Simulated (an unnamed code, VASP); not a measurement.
One calculation of FeSi, two programs

```xyz
4
Lattice="0.0000 2.5877 2.5877 5.1754 2.5877 2.5877 5.1754 5.1754 0.0000" Properties=species:S:1:pos:R:3 pbc="T T T"
Fe    5.1754    7.7631    2.5877
Fe    2.5877    5.1754    2.5877
Si    1.2938    1.2938    1.2938
Si    3.8815    3.8815    1.2938
```

Alike in both runs: task single point; functional PBE; k mesh 14 × 14 × 7; occupations gaussian, width 0.1 eV; collinear spin.

|  | VASP | unnamed code |
| --- | --- | --- |
| version | VASP 6.6.1 | unnamed code |
| potentials or method | VASP PAW PBE potentials, release 64 (Fe, Si) | scalar-relativistic, plane waves, PAW |
| plane-wave cutoff (eV) | 520 | 420 |
| valence electrons in the cell | 24 | 40 |

```tsv
	VASP	unnamed code	unnamed code less VASP
gap on the k mesh at the Fermi level (eV)	none	none	-
pressure (GPa)	0.0	0.0	+0.06
net moment per atom (μB)	0.00	0.00	0.000
size of the moment on the site where the two differ most (μB)	1.27	1.24	-0.023
```

Site moments also hang on the region over which each program counts them. A gap of «none» marks a metal or a gap that the smearing closes. VASP's potentials hold 24 valence electrons a cell and the unnamed code's 40, so a difference there can come from the potentials and not from the codes.

How long it took:

|  | VASP | unnamed code |
| --- | --- | --- |
| wall time | not given | 97 s |
| run on | 1 core | 1 thread |
| processor | Intel Xeon Platinum 8488C (Sapphire Rapids) | Intel Xeon at 2.5 GHz (Skylake/Cascade Lake) |
| launch command | `mpirun -np 1 vasp_std > vasp.out` | `dft run input.yaml --threads 1 --pin off --max-ram 2560MiB --backend cpu --events-out ev --progress --plain --runs-dir out` |

Each time is that of a single run on a host shared with other jobs, which can slow it. A time includes anything else that the run computed. The unnamed code was a development build. These times show the scale of the cost.
